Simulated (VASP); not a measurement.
Input of a VASP 6.6.1 run:

Contents of INCAR:

```
PREC     = Accurate       # precision mode
ENCUT    = 600            # plane-wave cutoff, eV
EDIFF    = 1E-6           # SCF threshold, eV
ISMEAR   = 0              # smearing method
SIGMA    = 0.1            # smearing width, eV
LREAL    = F              # projectors in reciprocal space
LASPH    = T              # aspherical terms in the spheres
NELM     = 80             # most SCF steps
ALGO     = Normal         # electronic algorithm
ISIF     = 3              # what is computed and relaxed
LWAVE    = F              # write WAVECAR
LCHARG   = F              # write CHGCAR
GGA      = PE             # functional
IBRION   = 2              # ionic algorithm
NSW      = 90             # ionic steps
EDIFFG   = -0.04          # ionic threshold
```

Contents of KPOINTS:

```
Automatic mesh
0
Gamma
  6 6 4
```

POSCAR

```
MgZrH5
1.0
    3.2516519700      0.0000000000      0.0000000000
    0.0000000000      3.2516519700      0.0000000000
    0.0000000000      0.0000000000      5.8509846700
Mg Zr H
1 1 5
Direct
    0.5000000000      0.5000000000      0.0000000000
    0.0000000000      0.0000000000      0.5000000000
    0.0000000000      0.5000000000      0.3029820900
    0.0000000000      0.5000000000      0.6970179100
    0.5000000000      0.0000000000      0.3029820900
    0.5000000000      0.0000000000      0.6970179100
    0.0000000000      0.0000000000      0.0000000000
```

Potentials or basis: VASP PAW PBE potentials, release 64 (Mg, Zr_sv, H).

Launch:

```sh
$ cat potpaw_PBE.64/Mg/POTCAR potpaw_PBE.64/Zr_sv/POTCAR potpaw_PBE.64/H/POTCAR > POTCAR
$ mpirun -np 1 vasp_std > vasp.out
```

Q: Predict the relaxed volume.

A: 7.76 Å³/atom.

Q: Estimate the space group after relaxing (to 0.1 Å).

A: P4/mmm (No. 123).

Final structure:
```
Mg Zr H
1.0
     3.51121    0.00000    0.00000
     0.00000    3.51121    0.00000
     0.00000    0.00000    4.40597
Mg Zr H
1 1 5
Direct
  0.50000 0.50000 0.00000
  0.00000 0.00000 0.50000
  0.00000 0.50000 0.26465
  0.00000 0.50000 0.73535
  0.50000 0.00000 0.26465
  0.50000 0.00000 0.73535
  0.00000 0.00000 0.00000
```

Caveat: a cell axis changed by over 15 % at a fixed basis, so the end point is rough; an odd number of electrons without spin polarisation forces a metal; a magnetic or distorted state may lie lower.

Timing: the PBE cell relaxation behind this (7 atoms in its input) took 7.5 min of wall time on one MPI rank of Intel Xeon 8259CL. The host was shared with other jobs, which can slow a run.
